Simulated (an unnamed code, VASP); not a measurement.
**Ba2Os in VASP and in the unnamed code**

```xyz
3
Lattice="0.0000 4.1576 0.0000 4.1576 0.0000 0.0000 2.0788 2.0788 -7.3966" Properties=species:S:1:pos:R:3 pbc="T T T"
Os    0.0000    0.0000    0.0000
Ba    2.0788    2.0788   -1.9231
Ba    4.1576    4.1576   -5.4735
```

Alike in both runs: task relaxation of cell and atoms; functional RPBE; k mesh 5 × 5 × 5; no spin polarisation.

```csv
,VASP,unnamed code
version,VASP 6.6.1,unnamed code
potentials or method,"VASP PAW PBE potentials, release 64 (Os_sv_GW, Ba_sv)",PAW plane waves
plane-wave cutoff (eV),560,420
occupations,"fermi-dirac, width 0.1 eV",fermi-dirac
valence electrons in the cell,36,36
```

|  | VASP | unnamed code | unnamed code less VASP |
| --- | --- | --- | --- |
| gap on the k mesh at the Fermi level, each at its own relaxed structure (eV) | none | none | - |
| relaxed volume (Å³/atom) | 39.86 | 40.07 | +0.209 |
| relaxed length of the cell vector where the two differ most in proportion (Å) | 8.460 | 8.654 | +0.1935 |

VASP's potentials were made for PBE, not for RPBE. A gap of «none» marks a metal or a gap that the smearing closes. The unnamed code's warnings: structure snapped to symmetry.

Spin-orbit coupling is off throughout.

Time and hardware:

- unnamed code: 39 s of wall time on 1 thread of an Arm Neoverse V2, started by `dft run input.yaml --threads 1 --pin off --max-ram 2560MiB --backend cpu --events-out ev --progress --plain --runs-dir out`.

Each run was timed once on a shared host, so it is rough. The unnamed code's time covers its whole relaxation, of 10 steps. The unnamed code was a development build. These times show the scale of the cost.
